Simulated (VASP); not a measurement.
# ZrS2 (P-3m1) in VASP: a series of runs, part 2 of 2

VASP 6.6.1.

## (3) Single point, PBE

The input, INCAR:

```
ALGO = Normal
EDIFF = 1E-6
ENCUT = 500
GGA = PE
GGA_COMPAT = False
ISIF = 2
ISMEAR = 0
LASPH = True
LCHARG = False
LREAL = False
LWAVE = False
NBANDS = 127
NELM = 120
PREC = Accurate
SIGMA = 0.01
```

The input, KPOINTS:

```
Automatic mesh
0
Gamma
  2 2 2
  0.5 0.5 0.5
```

The input, POSCAR:

```
ZrS2
1.0
    5.5278124674      3.1914840161      6.7579086874
   -5.5278124674      3.1914840161      6.7579086874
    0.0000000000     -6.3829680322      6.7579086874
Zr S
9 18
Direct
    1.0000000000      0.3333333333      0.6666666667
    1.0000000000      0.6666666667      0.3333333333
    0.3333333333      0.0000000000      0.6666666667
    0.0000000000      0.0000000000      0.0000000000
    0.3333333333      0.3333333333      0.3333333333
    0.6666666667      0.6666666667      0.6666666667
    0.3333333333      0.6666666667      0.0000000000
    0.6666666667      0.0000000000      0.3333333333
    0.6666666667      0.3333333333      0.0000000000
    0.4841167653      0.4841167653      0.8174500986
    0.4841167653      0.8174500986      0.4841167653
    0.8174500986      0.1507834319      0.8174500986
    0.4841167653      0.1507834319      0.1507834319
    0.8174500986      0.4841167653      0.4841167653
    0.1507834319      0.8174500986      0.8174500986
    0.8174500986      0.8174500986      0.1507834319
    0.1507834319      0.1507834319      0.4841167653
    0.1507834319      0.4841167653      0.1507834319
    0.1825499014      0.5158832347      0.5158832347
    0.1825499014      0.8492165681      0.1825499014
    0.5158832347      0.1825499014      0.5158832347
    0.1825499014      0.1825499014      0.8492165681
    0.5158832347      0.5158832347      0.1825499014
    0.8492165681      0.8492165681      0.5158832347
    0.5158832347      0.8492165681      0.8492165681
    0.8492165681      0.1825499014      0.1825499014
    0.8492165681      0.5158832347      0.8492165681
```

Potentials or basis: VASP PAW PBE potentials, release 64 (Zr_sv, S).

Run with:

```
$ cat potpaw_PBE.64/Zr_sv/POTCAR potpaw_PBE.64/S/POTCAR > POTCAR
$ mpirun -np 1 vasp_std > vasp.out
```

OUTCAR:

```text
EDIFF = 1E-6
   ENCUT = 500
   GGA = PE
   ISIF = 2
   ISMEAR = 0
   LASPH = True
   LREAL = False
   NELM = 120
   PREC = Accurate

 ion  position               nearest neighbor table
   1  0.000  0.333  0.667-  22 2.57  17 2.57  27 2.57  12 2.57  14 2.57  19 2.57   3 3.69   4 3.69
                             9 3.69   6 3.69   5 3.69   2 3.69
   2  0.000  0.667  0.333-  16 2.57  18 2.57  24 2.57  20 2.57  19 2.57  14 2.57   8 3.69   7 3.69
                             4 3.69   5 3.69   6 3.69   1 3.69
   3  0.333  0.000  0.667-  22 2.57  17 2.57  25 2.57  15 2.57  11 2.57  21 2.57   1 3.69   4 3.69
[... 478 lines left out ...]
  Total        0.2770596      0.2770596     -0.2237001      0.0000000      0.0000000      0.0000000
  in kB        0.6205463      0.6205463     -0.5010341      0.0000000      0.0000000      0.0000000
  external PRESSURE =       0.2466862 kB  Pullay stress =       0.0000000 kB

 VOLUME and BASIS-vectors are now :
 -----------------------------------------------------------------------------
  energy-cutoff  :      500.00
  volume of cell :      715.34
      direct lattice vectors                 reciprocal lattice vectors
     5.527812467  3.191484016  6.757908687     0.090451694  0.052222310  0.049324924
    -5.527812467  3.191484016  6.757908687    -0.090451694  0.052222310  0.049324924
     0.000000000 -6.382968032  6.757908687     0.000000000 -0.104444619  0.049324924

 POSITION                                       TOTAL-FORCE (eV/Angst)
 -----------------------------------------------------------------------------------
     -1.84260     -3.19148      6.75791         0.000000     -0.000000      0.000000
     -3.68521      0.00000      6.75791         0.000000     -0.000000      0.000000
      1.84260     -3.19148      6.75791        -0.000000     -0.000000      0.000000
      0.00000      0.00000      0.00000        -0.000000     -0.000000      0.000000
      0.00000      0.00000      6.75791         0.000000     -0.000000      0.000000
      0.00000      0.00000     13.51582         0.000000     -0.000000      0.000000
[... 19 lines left out ...]
      3.68521      2.12766      8.20624        -0.000000     -0.000000     -0.000393
      1.84260     -1.06383     14.96415        -0.000000      0.000000     -0.000393
 -----------------------------------------------------------------------------------
    total drift:                               -0.000000      0.000000     -0.000000

  FREE ENERGIE OF THE ION-ELECTRON SYSTEM (eV)
  ---------------------------------------------------
  free  energy   TOTEN  =      -192.9033478499 eV

  energy  without entropy=     -192.9033478499  energy(sigma->0) =     -192.90334785
```

OSZICAR:

```text
N       E                     dE             d eps       ncg     rms          rms(c)
DAV:   1     0.200809495660E+04    0.20081E+04   -0.10110E+05   516   0.150E+03
DAV:   2     0.667202734398E+01   -0.20014E+04   -0.19542E+04   618   0.392E+02
DAV:   3    -0.192520472876E+03   -0.19919E+03   -0.19688E+03   688   0.107E+02
DAV:   4    -0.210707709306E+03   -0.18187E+02   -0.18155E+02   864   0.288E+01
DAV:   5    -0.212672598274E+03   -0.19649E+01   -0.19647E+01   768   0.648E+00    0.468E+01
DAV:   6    -0.193109669435E+03    0.19563E+02   -0.72092E+01   538   0.192E+01    0.241E+01
DAV:   7    -0.192850052249E+03    0.25962E+00   -0.89717E+00   776   0.613E+00    0.105E+01
DAV:   8    -0.192890776257E+03   -0.40724E-01   -0.89309E-01   680   0.247E+00    0.247E+00
DAV:   9    -0.192901049722E+03   -0.10273E-01   -0.12922E-01   696   0.906E-01    0.157E+00
DAV:  10    -0.192902689598E+03   -0.16399E-02   -0.19884E-02   712   0.411E-01    0.481E-01
DAV:  11    -0.192902985906E+03   -0.29631E-03   -0.25776E-03   640   0.138E-01    0.168E-01
DAV:  12    -0.192903348179E+03   -0.36227E-03   -0.15564E-03   568   0.101E-01    0.171E-01
DAV:  13    -0.192903339932E+03    0.82470E-05   -0.73016E-05   672   0.208E-02    0.799E-02
DAV:  14    -0.192903347177E+03   -0.72448E-05   -0.17947E-05   560   0.981E-03    0.240E-02
DAV:  15    -0.192903347850E+03   -0.67303E-06   -0.32795E-06   456   0.513E-03
   1 F= -.19290335E+03 E0= -.19290335E+03  d E =-.927028E-42
```

Wall time 6.9 min (1 thread of Oxide Virtual Turin-like, shared host); peak memory 0.66 GiB.

Results:

| Quantity | Value |
| --- | --- |
| Free energy | -192.9033 eV |
| Pressure | 0.0 GPa |
| Band gap on the k mesh | 1.20 eV |

Stress tensor (GPa, compression positive):
```
 0.06  0.00  0.00
 0.00  0.06  0.00
 0.00  0.00 -0.05
```

Caveat: a shifted mesh leaves out Γ, where band edges can lie. A k mesh can miss the band edges.

## (4) Single point, PBE

The input, INCAR:

```
SYSTEM = ZrS2
ALGO = Normal
EDIFF = 1E-6
ENCUT = 500
GGA = PE
GGA_COMPAT = .FALSE.
ISIF = 2
ISMEAR = 0
LASPH = .TRUE.
LCHARG = .FALSE.
LREAL = .FALSE.
LWAVE = .FALSE.
NBANDS = 87
NELM = 120
PREC = Accurate
SIGMA = 0.01
```

KPOINTS is that of step 3.

The input, POSCAR:

```
ZrS2
1.0
   -3.6852084550      6.3829682806      0.0000000000
    3.6852084550      0.0000000000      6.7579064893
    5.5278126825      3.1914841403     -6.7579064893
Zr S
6 12
Direct
    0.0000000000      0.0000000000      0.0000000000
    0.5000000000      0.0000000000      0.0000000000
    0.3333333333      0.3333333333      0.3333333333
    0.8333333333      0.3333333333      0.3333333333
    0.1666666667      0.6666666667      0.6666666667
    0.6666666667      0.6666666667      0.6666666667
    0.1865028147      0.7460112588      0.9603277039
    0.6865028147      0.7460112588      0.9603277039
    0.5198361480      0.0793445922      0.2936610373
    0.0198361480      0.0793445922      0.2936610373
    0.3531694814      0.4126779255      0.6269943706
    0.8531694814      0.4126779255      0.6269943706
    0.3134971853      0.2539887412      0.0396722961
    0.8134971853      0.2539887412      0.0396722961
    0.6468305186      0.5873220745      0.3730056294
    0.1468305186      0.5873220745      0.3730056294
    0.4801638520      0.9206554078      0.7063389627
    0.9801638520      0.9206554078      0.7063389627
```

Run with:

```
$ cat potpaw_PBE.64/Zr_sv/POTCAR potpaw_PBE.64/S/POTCAR > POTCAR
$ mpirun -np 1 vasp_std > vasp.out
```

Run time: 6.4 min. Hardware: 1 thread of Oxide Virtual Turin-like, shared host; peak memory 0.45 GiB.

Results (log left out):

* Free energy: -128.8057 eV
* Pressure: -0.1 GPa
* Largest force: 0.022 eV/Å
* Band gap on the k mesh: 1.49 eV

Forces in eV/Å, atoms in the order of the input:
```
Zr   0.000  0.000  0.000
Zr   0.000  0.000  0.000
Zr   0.000  0.000  0.000
Zr   0.000  0.000  0.000
Zr   0.000  0.000  0.000
Zr   0.000  0.000  0.000
S    0.011  0.006 -0.018
S    0.011  0.006 -0.018
S    0.011  0.006 -0.018
S    0.011  0.006 -0.018
S    0.011  0.006 -0.018
S    0.011  0.006 -0.018
S   -0.011 -0.006  0.018
S   -0.011 -0.006  0.018
S   -0.011 -0.006  0.018
S   -0.011 -0.006  0.018
S   -0.011 -0.006  0.018
S   -0.011 -0.006  0.018
```

Stress tensor (GPa, compression positive):
```
-0.09  0.13 -0.07
 0.13 -0.37 -0.02
-0.07 -0.02  0.04
```

Levels at points of the mesh, in eV from the valence-band top:
| k point | band 70 | band 71 | band 72 | band 73 | band 74 | band 75 |
| --- | --- | --- | --- | --- | --- | --- |
| (0.25, 0.25, 0.25) | -0.59 | -0.39 | -0.07 | 1.52 | 1.81 | 1.84 |

Caveat: a shifted mesh leaves out Γ, where band edges can lie.

## (5) The runs side by side

| cell | k mesh | gap on the mesh (eV) | pressure (GPa) | largest force (eV/Å) |
| --- | --- | --- | --- | --- |
| a = 6.758, b = 7.370, c = 7.370 Å, angles 120.0, 90.0, 90.0°, 12 atoms, atomic positions A | 2 × 2 × 2 | 1.10 | 0.3 | 0.01 |
| a = 9.296 Å, angles 73.0°, 27 atoms, atomic positions B | 2 × 2 × 2, shifted | 1.20 | 0.0 | - |
| a = 7.370, b = 7.697, c = 9.296 Å, angles 110.7, 90.0, 103.8°, 18 atoms, atomic positions C | 2 × 2 × 2, shifted | 1.49 | -0.1 | 0.02 |

Alike in all rows: task single point; level PBE; potentials or basis VASP PAW PBE potentials, release 64 (Zr_sv, S); no spin polarisation; cutoff (eV) 500; smearing gaussian 0.01 eV.

Caveats: some runs use coarse meshes; a shifted mesh leaves out Γ, where band edges can lie (at least some runs); this functional lacks dispersion, which binds layers or chains, so the pressure and a relaxed spacing across them are unreliable (at least some runs).

Absolute energies hang on the potentials; compare differences alone.
